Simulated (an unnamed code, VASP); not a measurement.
# AlGaN2 in VASP and in the unnamed code

File POSCAR:

```
AlGaN2
1.0
    2.9534664437      0.0000000000      0.0000000000
    0.0000000000      2.9534664437      0.0000000000
    0.0000000000      0.0000000000      4.9939164295
Al Ga N
1 1 2
Direct
    0.5000000000      0.5000000000      0.5000000000
    0.0000000000      0.0000000000      0.0000000000
    0.5000000000      0.0000000000      0.7390831718
    0.0000000000      0.5000000000      0.2609168282
```

Contents of INCAR.step1:

```
SYSTEM = AlGaN2
PREC = Accurate
ENCUT = 1460
ISMEAR = 0
SIGMA = 0.05
LREAL = .False.
LASPH = .True.
NELM = 120
NBANDS = 21
GGA = PE
ALGO = Normal
EDIFF = 1E-5
LWAVE = .True.
LCHARG = .False.
GGA_COMPAT = .False.
```

File INCAR.step2:

```
SYSTEM = AlGaN2
PREC = Accurate
ENCUT = 1460
EDIFF = 1E-6
ISMEAR = 0
SIGMA = 0.05
LREAL = .False.
LASPH = .True.
NELM = 120
ALGO = Normal
ISIF = 2
LWAVE = .False.
LCHARG = .False.
METAGGA = R2SCAN
LMIXTAU = .True.
NBANDS = 21
ISTART = 1
GGA_COMPAT = .False.
```

File KPOINTS:

```
Automatic mesh
0
Gamma
  8 8 6
  0 0 0
```

Input for the unnamed code:

```yaml
crystal:
  lattice:
    - [2.9534664437, 0.0, 0.0]
    - [0.0, 2.9534664437, 0.0]
    - [0.0, 0.0, 4.9939164295]
  atoms:
    - { symbol: Al, position: [0.5, 0.5, 0.5] }
    - { symbol: Ga, position: [0.0, 0.0, 0.0] }
    - { symbol: "N", position: [0.5, 0.0, 0.7390831718] }
    - { symbol: "N", position: [0.0, 0.5, 0.2609168282] }
basis:
  ecutwfc: 500
kpoints:
  mp_grid: { grid: [8, 8, 6] }
hamiltonian:
  xc: r2scan
scf:
  occupations: { method: gaussian, width: 0.05 }
output:
  forces: true
  stress: true
  eigenvalues: true
  write_density: true
  write_potential: true
  elf: true
  volumetric_format: npy
```

Alike in both runs: task single point; functional r2SCAN; k mesh 8 × 8 × 6; occupations gaussian, width 0.05 eV; no spin polarisation.

```csv
,VASP,unnamed code
version,VASP 6.6.1,unnamed code
potentials or method,"VASP PAW PBE potentials, release 64 (Al, Ga_d, N_h)","scalar-relativistic, plane waves, PAW"
plane-wave cutoff (eV),1460,500
valence electrons in the cell,26,26
```

|  | VASP | unnamed code | unnamed code less VASP |
| --- | --- | --- | --- |
| gap on the k mesh at the Fermi level (eV) | 2.72 | 2.71 | -0.006 |
| least direct gap on the mesh (eV) | 2.75 | 2.75 | -0.006 |
| pressure (GPa) | -1.6 | -1.8 | -0.23 |
| traceless stress, the component that is largest in VASP (GPa) | -25.95 | -26.04 | -0.093 |
| rms of the force components (eV/Å) | 0.055 | 0.095 | +0.0402 |

VASP's potentials were made for PBE, not for r2SCAN. Atom by atom the forces differ by 0.040 eV/Å (rms over components).

Time and hardware:

- unnamed code: 31 s of wall time on 1 thread of an Intel Xeon at 2.5 GHz (Skylake/Cascade Lake), started by `dft run input.yaml --threads 1 --pin off --max-ram 2560MiB --backend cpu --events-out ev --progress --plain --runs-dir out`.

Each run was timed once on a host shared with other jobs, which can slow it. A run may also have computed things that aren't shown. The unnamed code was a development build.
